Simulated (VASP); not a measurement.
Wanted: the native input for a VASP 6.6.1 run.

```
Task                   : single point
Functional             : PBE
Potentials or basis    : VASP PAW PBE potentials, release 64 (Sn_d, O)
Cutoff                 : 520 eV
k mesh                 : 6 × 6 × 8
Occupations            : gaussian, width 0.02 eV
Spin                   : no spin polarisation
Dipole correction      : no
Further INCAR settings : ALGO = Normal; EDIFF = 1e-07; NBANDS = 35
```

The structure of SnO2 lies in POSCAR:

```
SnO2
1.0
    4.8277933061      0.0000000000      0.0000000000
    0.0000000000      4.8278069700      0.0000000000
    0.0000000000      0.0000000000      3.2379014612
Sn O
2 4
Direct
    0.5000000000      0.5000000000      0.5000000000
    0.0000000000      0.0000000000      0.0000000000
    0.3065724418      0.3066303342      0.0000000000
    0.8065724418      0.1933696658      0.5000000000
    0.1934275582      0.8066303342      0.5000000000
    0.6934275582      0.6933696658      0.0000000000
```

One way to write it, as run:

INCAR

```
SYSTEM = SnO2
ALGO     = Normal         ! electronic algorithm
EDIFF    = 1E-7           ! SCF threshold, eV
ENCUT    = 520            ! plane-wave cutoff, eV
GGA      = PE             ! functional
ISIF     = 2              ! what is computed and relaxed
ISMEAR   = 0              ! smearing method
LASPH    = .TRUE.         ! aspherical terms in the spheres
LCHARG   = .FALSE.        ! write CHGCAR
LREAL    = .FALSE.        ! projectors in reciprocal space
LWAVE    = .FALSE.        ! write WAVECAR
NBANDS   = 35             ! bands
NELM     = 80             ! most SCF steps
PREC     = Accurate       ! precision mode
SIGMA    = 0.02           ! smearing width, eV
```

KPOINTS

```
k-points
0
G
  6 6 8
  0 0 0
```

Potentials or basis: VASP PAW PBE potentials, release 64 (Sn_d, O).

The run is started by

```console
$ cat potpaw_PBE.64/Sn_d/POTCAR potpaw_PBE.64/O/POTCAR > POTCAR
$ mpirun -np 1 vasp_std > vasp.out
```

Results of the run:

```json
{
  "Pressure": "0.6 GPa",
  "Largest force": "0.020 eV/Å",
  "Band gap on the k mesh": "0.67 eV"
}
```

Caveat: semilocal functionals underestimate gaps, and a narrow one can read as zero; spin-orbit coupling is left out, which moves the levels of the heavy elements.

Wall time 3.7 min on 1 thread of Oxide Virtual Turin-like Processor (shared host), peak memory 0.26 GiB.
